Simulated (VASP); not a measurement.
Crystal: Ta4H3.

```
CELL_PARAMETERS angstrom
4.44555 0.00000 0.00000
0.00000 4.44555 0.00000
0.00000 0.00000 4.44555
ATOMIC_POSITIONS crystal
Ta 0.00000 0.00000 0.00000
Ta 0.00000 0.50000 0.50000
Ta 0.50000 0.00000 0.50000
Ta 0.50000 0.50000 0.00000
H 0.50000 0.00000 0.00000
H 0.00000 0.50000 0.00000
H 0.00000 0.00000 0.50000
```

The cell was generated, and may not be a known phase.

```yaml
Program: VASP 6.6.1
Task: relaxation of cell and atoms
Functional: PBE
Potentials_or_basis: VASP PAW PBE potentials, release 64 (Ta_pv, H)
Cutoff: 500 eV
k_mesh: 4 × 4 × 4
Occupations: gaussian, width 0.2 eV
Spin: no spin polarisation
```

At the start: pressure -17.5 GPa; volume 12.55 Å³/atom.

Question: Where does the relaxation end?

Answer: Over 3 steps the energy falls by 72.2 meV/atom and the volume is 11.36 Å³/atom (-9.5 %); space group Pm-3m (No. 221, to 0.1 Å) before and after.

The path:
```tsv
step	energy change (eV)	largest force (eV/Å)	pressure (GPa)	volume (Å³)
1	0.0000	0.0000	-17.54	87.86
2	0.1135	0.0000	27.49	71.52
3	-0.5051	0.0000	-0.44	79.55
```

Final structure:
```cif
data_structure
_symmetry_space_group_name_H-M 'P 1'
_symmetry_Int_Tables_number 1
_cell_length_a 4.3008
_cell_length_b 4.3008
_cell_length_c 4.3008
_cell_angle_alpha 90.000
_cell_angle_beta 90.000
_cell_angle_gamma 90.000
_cell_volume 79.55
loop_
_atom_site_label
_atom_site_type_symbol
_atom_site_fract_x
_atom_site_fract_y
_atom_site_fract_z
_atom_site_occupancy
Ta1 Ta 0.00000 0.00000 0.00000 1
Ta2 Ta 0.00000 0.50000 0.50000 1
Ta3 Ta 0.50000 0.00000 0.50000 1
Ta4 Ta 0.50000 0.50000 0.00000 1
H1 H 0.50000 0.00000 0.00000 1
H2 H 0.00000 0.50000 0.00000 1
H3 H 0.00000 0.00000 0.50000 1
```

Caveat: the highest band is partly filled, so the run has too few bands; an odd number of electrons without spin polarisation forces a metal; a magnetic or distorted state may lie lower.

The PBE cell relaxation behind this (7 atoms in its input) took 76 s on one MPI rank of Intel Xeon 8481C. Launch command: `mpirun -np 1 vasp_std > vasp.out`. The host was shared with other jobs.
